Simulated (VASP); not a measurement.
# Er4Br (Cmmm) in VASP: a series of runs, part 2 of 3

VASP 6.6.1. Earlier steps stand in the parts before.

**3. Relaxation of shape and atoms at fixed volume, PBE (28.98 Å³/atom)**

This run uses another cell than the first one, of 28.98 Å³/atom.

INCAR

```
ALGO = Normal ; EDIFF = 1E-7
EDIFFG = -0.01 ; ENCUT = 500
GGA = PE ; GGA_COMPAT = F
IBRION = 2 ; ISIF = 4
ISMEAR = 0 ; LASPH = T
LCHARG = F ; LMAXMIX = 6
LREAL = F ; LWAVE = F
NELM = 200 ; NELMIN = 4
NSW = 50 ; PREC = Accurate
SIGMA = 0.1
```

KPOINTS

```
k-points
0
Gamma
  6 6 10
```

POSCAR

```
Er4Br
1.0
    3.9433737784     -5.2382496584      0.0000000000
    3.9433737784      5.2382496584      0.0000000000
    0.0000000000      0.0000000000      3.5079449526
Er Br
4 1
Direct
    0.7696315901      0.2303684099      0.5000000000
    0.2047409042      0.2047409042      0.0000000000
    0.7952590958      0.7952590958      0.0000000000
    0.2303684099      0.7696315901      0.5000000000
    0.5000000000      0.5000000000      0.5000000000
```

Potentials or basis: VASP PAW PBE potentials, release 64 (Er_3, Br), 4f in core.

The run is started by

```sh
$ cat potpaw_PBE.64/Er_3/POTCAR potpaw_PBE.64/Br/POTCAR > POTCAR
$ mpirun -np 1 vasp_std > vasp.out
```

OUTCAR:

```text
EDIFF = 1E-7
   EDIFFG = -0.01
   ENCUT = 500
   GGA = PE
   IBRION = 2
   ISIF = 4
   ISMEAR = 0
   LASPH = T
   LREAL = F
   NELM = 200
   NELMIN = 4
   NSW = 50
   PREC = Accurate

 ion  position               nearest neighbor table
   1  0.770  0.230  0.500-   5 2.82   3 3.39   2 3.39   2 3.39   3 3.39
   2  0.205  0.205  0.000-   5 2.92   5 2.92   3 3.23   1 3.39   1 3.39   4 3.39   4 3.39
   3  0.795  0.795  0.000-   5 2.92   5 2.92   2 3.23   1 3.39   1 3.39   4 3.39   4 3.39
   4  0.230  0.770  0.500-   5 2.82   3 3.39   2 3.39   2 3.39   3 3.39
   5  0.500  0.500  0.500-   1 2.82   4 2.82   3 2.92   2 2.92   2 2.92   3 2.92

  LATTYP: Found a base centered orthorhombic cell.
 ALAT       =     7.8867475568
 B/A-ratio  =     1.3283675230
 C/A-ratio  =     0.4447898107

  Lattice vectors:

 A1 = (   3.9433737784,  -5.2382496584,   0.0000000000)
 A2 = (   3.9433737784,   5.2382496584,   0.0000000000)
 A3 = (   0.0000000000,   0.0000000000,   3.5079449526)

Analysis of symmetry for initial positions (statically):
=====================================================================
 Subroutine PRICEL returns:
 Original cell was already a primitive cell.

 Routine SETGRP: Setting up the symmetry group for a
 base centered orthorhombic supercell.

 Subroutine GETGRP returns: Found  8 space group operations
 (whereof  8 operations were pure point group operations)
 out of a pool of  8 trial point group operations.

The static configuration has the point symmetry D_2h.

Analysis of symmetry for dynamics (positions and initial velocities):
=====================================================================
 Subroutine PRICEL returns:
 Original cell was already a primitive cell.

 Routine SETGRP: Setting up the symmetry group for a
 base centered orthorhombic supercell.

 Subroutine GETGRP returns: Found  8 space group operations
 (whereof  8 operations were pure point group operations)
 out of a pool of  8 trial point group operations.

The dynamic configuration has the point symmetry D_2h.

 Subroutine INISYM returns: Found  8 space group operations
 (whereof  8 operations are pure point group operations),
 and found     1 'primitive' translations

----------------------------------------------------------------------------------------

                                     Primitive cell

  volume of cell :     144.9229

  direct lattice vectors                    reciprocal lattice vectors
     3.943373778 -5.238249658  0.000000000     0.126794980 -0.095451732  0.000000000
     3.943373778  5.238249658  0.000000000     0.126794980  0.095451732  0.000000000
     0.000000000  0.000000000  3.507944953     0.000000000  0.000000000  0.285067187

  length of vectors
     6.556634521  6.556634521  3.507944953     0.158707278  0.158707278  0.285067187

  position of ions in fractional coordinates (direct lattice)
     0.769631590  0.230368410  0.500000000
     0.204740904  0.204740904  0.000000000
     0.795259096  0.795259096  0.000000000
     0.230368410  0.769631590  0.500000000
     0.500000000  0.500000000  0.500000000

  ion indices of the primitive-cell ions
   primitive index   ion index
                 1           1
                 2           2
                 3           3
                 4           4
[... 54 lines left out ...]
 [... further k-points ...]
   k-points           NKPTS =     78   k-points in BZ     NKDIM =     78   number of bands    NBANDS=     25
   number of dos      NEDOS =    301   number of ions     NIONS =      5
   total plane-waves  NPLWV =  64512
   dimension x,y,z NGX =    48 NGY =   48 NGZ =   28
   dimension x,y,z NGXF=    96 NGYF=   96 NGZF=   56
   ions per type =               4   1
   NGX,Y,Z   is equivalent  to a cutoff of  12.17, 12.17, 13.27 a.u.
   NGXF,Y,Z  is equivalent  to a cutoff of  24.34, 24.34, 26.54 a.u.
 SYSTEM =  unknown system
   PREC   = accura    normal or accurate (medium, high low for compatibility)
   ISTART =      0    job   : 0-new  1-cont  2-samecut
   ICHARG =      2    charge: 1-file 2-atom 10-const
   ISPIN  =      1    spin polarized calculation?
   LNONCOLLINEAR =      F non collinear calculations
   LSORBIT =      F    spin-orbit coupling
   LASPH  =      T    aspherical Exc in radial PAW
   ENCUT  =  500.0 eV  36.75 Ry    6.06 a.u.  11.95 11.95  6.40*2*pi/ulx,y,z
   NELM   =    200;   NELMIN=  4; NELMDL= -5     # of ELM steps
   EDIFF  = 0.1E-06   stopping-criterion for ELM
   LREAL  =      F    real-space projection
   EDIFFG = -.1E-01   stopping-criterion for IOM
   NSW    =     50    number of steps for IOM
   IBRION =      2    ionic relax: 0-MD 1-quasi-New 2-CG
   NFREE  =      1    steps in history (QN), initial steepest desc. (CG)
   ISIF   =      4    stress and relaxation
   ISYM   =      2    0-nonsym 1-usesym 2-fastsym
   POTIM  = 0.5000    time-step for ionic-motion
   TEBEG  =    0.0;   TEEND  =   0.0 temperature during run
   PSTRESS=    0.0 pullay stress
   NELECT =      43.0000    total number of electrons
   NUPDOWN=      -1.0000    fix difference up-down
   EMIN   =  10.00;   EMAX   =-10.00  energy-range for DOS
   EFERMI =   0.00;   METHOD = LEGACY
   ISMEAR =     0;   SIGMA  =   0.10  broadening in eV -4-tet -1-fermi 0-gaus
   EFERMI_NEDOS =   21; number of points for ismear=-14 and -15
   IALGO  =     38    algorithm
   IMIX   =      4    mixing-type and parameters
     AMIX     =   0.40;   BMIX     =  1.00
     AMIX_MAG =   1.60;   BMIX_MAG =  1.00
  volume/ion in A,a.u.               =      28.98       195.60
  Fermi-wavevector in a.u.,A,eV,Ry     =   1.091906  2.063404 16.221672  1.192259
  Thomas-Fermi vector in A             =   2.228161
   LORBIT       =      0    0 simple, 1 ext, 2 COOP (PROOUT), +10 PAW based schemes
   GGA     = PE    functional components
   LHFCALC =     F    Hartree Fock is set to
   AEXX    =    0.0000 exact exchange contribution
   IVDW    =     0    specifies the selected vdW correction
   LEPSILON=     F    determine dielectric tensor
   LRPA    =     F    only Hartree local field effects (RPA)
 conjugate gradient relaxation of ions
 non-spin polarized calculation
 Gauss-broadening in eV      SIGMA  =   0.10
  energy-cutoff  :      500.00
  volume of cell :      144.92
 maximum number of plane-waves:      3705
   NGX = 23   NGY = 23   NGZ = 13

--------------------------------------- Ionic step        1  -------------------------------------------

 number of electron      42.9999996 magnetization

 Free energy of the ion-electron system (eV)
  ---------------------------------------------------
  ext. energy  EPLUGINS =         0.00000000
  ---------------------------------------------------
  free energy    TOTEN  =       -21.13536719 eV

  energy without entropy =      -21.10447379  energy(sigma->0) =      -21.11992049

------------------------ aborting loop because EDIFF is reached ----------------------------------------

  FORCE on cell =-STRESS in cart. coord.  units (eV):
  Direction    XX          YY          ZZ          XY          YZ          ZX
  --------------------------------------------------------------------------------------
  -------------------------------------------------------------------------------------
  Total        1.5639870      1.7892155      1.6270137      0.0000000      0.0000000      0.0000000
  in kB       17.2904705     19.7804578     17.9872554      0.0000000      0.0000000      0.0000000
  external PRESSURE =      18.3527279 kB  Pullay stress =       0.0000000 kB
[... 182 lines left out ...]
--------------------------------------- Ionic step        6  -------------------------------------------

 number of electron      42.9999995 magnetization

 Free energy of the ion-electron system (eV)
  ---------------------------------------------------
  ext. energy  EPLUGINS =         0.00000000
  ---------------------------------------------------
  free energy    TOTEN  =       -21.13765989 eV

  energy without entropy =      -21.10671699  energy(sigma->0) =      -21.12218844

 E-fermi :   3.4754     XC(G=0):  -9.8310

 val. band max:        3.4684766338   @ k =   0.3333   0.3333   0.2000
 cond. band min:       3.4754481811   @ k =   0.5000   0.3333   0.1000
 fundamental gap:      0.0069715473
 Fermi energy:         3.4754086592

 k-point     1 :       0.0000    0.0000    0.0000
  band No.  band energies     occupation
      1     -21.6422      2.00000
      2     -21.4978      2.00000
      3     -21.4127      2.00000
      4     -21.2587      2.00000
      5     -21.1956      2.00000
      6     -21.1858      2.00000
[... 661 lines left out ...]
     24       4.2658      0.00000
     25       4.5966      0.00000

 [... further k-points ...]

------------------------ aborting loop because EDIFF is reached ----------------------------------------

  FORCE on cell =-STRESS in cart. coord.  units (eV):
  Direction    XX          YY          ZZ          XY          YZ          ZX
  --------------------------------------------------------------------------------------
  -------------------------------------------------------------------------------------
  Total        1.5853306      1.6011167      1.5780745      0.0000000      0.0000000      0.0000000
  in kB       17.5264321     17.7009542     17.4462131      0.0000000      0.0000000      0.0000000
  external PRESSURE =      17.5578665 kB  Pullay stress =       0.0000000 kB
[... 20 lines left out ...]
  FREE ENERGIE OF THE ION-ELECTRON SYSTEM (eV)
  ---------------------------------------------------
  free  energy   TOTEN  =       -21.1376598919 eV

  energy  without entropy=      -21.1067169927  energy(sigma->0) =      -21.12218844

 reached required accuracy - stopping structural energy minimisation
```

It took 11 min on 1 thread of Intel Xeon Platinum 8375C at 2.90GHz (Ice Lake), shared host; peak memory 0.41 GiB.

Results:

- Free energy: -21.1377 eV
- Energy gained by relaxing: 0.5 meV/atom
- Ionic steps: 6
- Pressure after relaxing: 1.8 GPa
- Largest force after relaxing: 0.004 eV/Å
- Band gap on the k mesh: zero (an odd number of electrons rules out a gap without spin polarisation)

Forces in eV/Å, atoms in the order of the input:
```
Er   0.000  0.004  0.000
Er  -0.002  0.000  0.000
Er   0.002  0.000  0.000
Er   0.000 -0.004  0.000
Br   0.000  0.000  0.000
```

Step by step:
```tsv
step	energy change (eV)	largest force (eV/Å)	pressure (GPa)	volume (Å³)
1	0.0000	0.1094	1.84	144.92
2	-0.0014	0.0578	1.80	144.92
3	-0.0021	0.0241	1.76	144.92
4	-0.0021	0.0226	1.76	144.92
5	-0.0023	0.0101	1.76	144.92
6	-0.0023	0.0041	1.76	144.92
```

Final structure:
```xyz
5
Lattice="3.9300 -5.2510 0.0000 3.9300 5.2510 0.0000 0.0000 0.0000 3.5114" Properties=species:S:1:pos:R:3 pbc="T T T"
Er    3.9300   -2.8218    1.7557
Er    1.6216    0.0000    3.5114
Er    6.2384    0.0000    0.0000
Er    3.9300    2.8218    1.7557
Br    3.9300    0.0000    1.7557
```

Caveat: spin-orbit coupling is left out, which moves the levels of the heavy elements; the 4f electrons are frozen in the core, so they carry no moment and show no levels; the run has no spin polarisation.

[end of part 2 of 3]
